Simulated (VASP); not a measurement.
Here is a VASP 6.6.1 calculation.

File POSCAR:

```
MoS2
1.0
    3.2152879095      0.0000000000      0.0000000000
   -1.6076439548      2.7845210101      0.0000000000
    0.0000000000      0.0000000000     18.1200000000
S Mo
2 1
Direct
    0.3333333333      0.6666666667      0.4148733888
    0.3333333333      0.6666666667      0.5851266112
    0.6666666667      0.3333333333      0.5000000000
```

INCAR.step1

```
ALGO = Normal ; EDIFF = 1E-5
ENCUT = 440 ; GGA = PE
GGA_COMPAT = F ; ISMEAR = 0
LASPH = T ; LCHARG = F
LREAL = F ; LWAVE = T
NBANDS = 20 ; NELM = 120
NELMDL = -8 ; PREC = Accurate
SIGMA = 0.01
```

The input INCAR.step2:

```
ALGO = Normal ; EDIFF = 1E-6
ENCUT = 440 ; GGA_COMPAT = F
ISIF = 2 ; ISMEAR = 0
ISTART = 1 ; LASPH = T
LCHARG = T ; LELF = T
LMIXTAU = T ; LREAL = F
LVHAR = T ; LWAVE = F
METAGGA = R2SCAN ; NBANDS = 20
NELM = 120 ; PREC = Accurate
SIGMA = 0.01
```

Contents of KPOINTS:

```
k-points
0
Gamma
  12 12 1
```

Potentials or basis: VASP PAW PBE potentials, release 64 (S, Mo_sv).

Launch:

```console
$ cat potpaw_PBE.64/S/POTCAR potpaw_PBE.64/Mo_sv/POTCAR > POTCAR
$ cp INCAR.step1 INCAR
$ mpirun -np 1 vasp_std > vasp.out
$ cp INCAR.step2 INCAR
$ mpirun -np 1 vasp_std > vasp.out
```

(1) Estimate the largest force.

(2) Estimate the band gap on the k mesh.

Results:

(1) 0.004 eV/Å.

(2) 1.45 eV (least direct gap 1.66 eV).

Caveat: the PAW data sets were made with another functional, which shifts forces and pressure a little.

Timing: the r2SCAN single point behind this (3 atoms in its input) took 2.8 min on one MPI rank of Intel Xeon 8481C. The host was shared with other jobs.
